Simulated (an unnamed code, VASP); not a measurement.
LiTaO2: VASP beside the unnamed code

```
Li Ta O
1.0
     3.10491    0.00000    0.00000
     0.00000    3.10491    0.00000
     0.00000    0.00000    8.18100
Li Ta O
2 2 4
Direct
  0.50000 0.50000 0.50000
  0.00000 0.00000 0.50000
  0.50000 0.00000 0.86291
  0.00000 0.50000 0.13709
  0.50000 0.00000 0.62811
  0.00000 0.50000 0.37189
  0.00000 0.50000 0.82651
  0.50000 0.00000 0.17349
```

Change from the starting cell: species swapped into the LiBiO2 type (P4/nmm, No. 129).

Alike in both runs: functional PBE; k mesh 6 × 6 × 2; occupations gaussian, width 0.1 eV; no spin polarisation.

The unnamed code relaxed the structure, and its values are those at the end. VASP's run is a single point on that final structure, the one shown.

|  | VASP | unnamed code |
| --- | --- | --- |
| version | VASP 6.6.1 | unnamed code |
| potentials or method | VASP PAW PBE potentials, release 64 (Li_sv, Ta_pv, O), cutoff 750 eV | scalar-relativistic, plane waves, PAW |
| valence electrons in the cell | 52 | 56 |

VASP gave:

```
gap on the k mesh at the Fermi level (eV) : none
pressure (GPa)                            : 0.2
rms of the force components (eV/Å)        : 0.037
```

Q: Which values does the unnamed code return?

A: gap on the k mesh at the Fermi level (eV): none; pressure (GPa): -0.3; rms of the force components (eV/Å): 0.002.

A gap of «none» marks a metal or a gap that the smearing closes. VASP's potentials hold 52 valence electrons a cell and the unnamed code's 56, so a difference there can come from the potentials and not from the codes.

The k mesh is coarse, so the values compare programs but aren't converged. Spin-orbit coupling is off throughout.

Time and hardware:

|  | VASP | unnamed code |
| --- | --- | --- |
| wall time | not given | 53 s |
| run on | 1 core | 1 thread |
| processor | virtual AMD Turin | Intel Xeon Platinum 8259CL (Skylake/Cascade Lake) |
| launch command | `mpirun -np 1 vasp_std > vasp.out` | `dft run input.yaml --threads 1 --pin off --max-ram 2560MiB --backend cpu --events-out ev --progress --plain --runs-dir out` |

Each time is that of a single run on a host shared with other jobs, which can slow it. The unnamed code's time covers its whole relaxation, of 8 steps. The unnamed code was a development build.
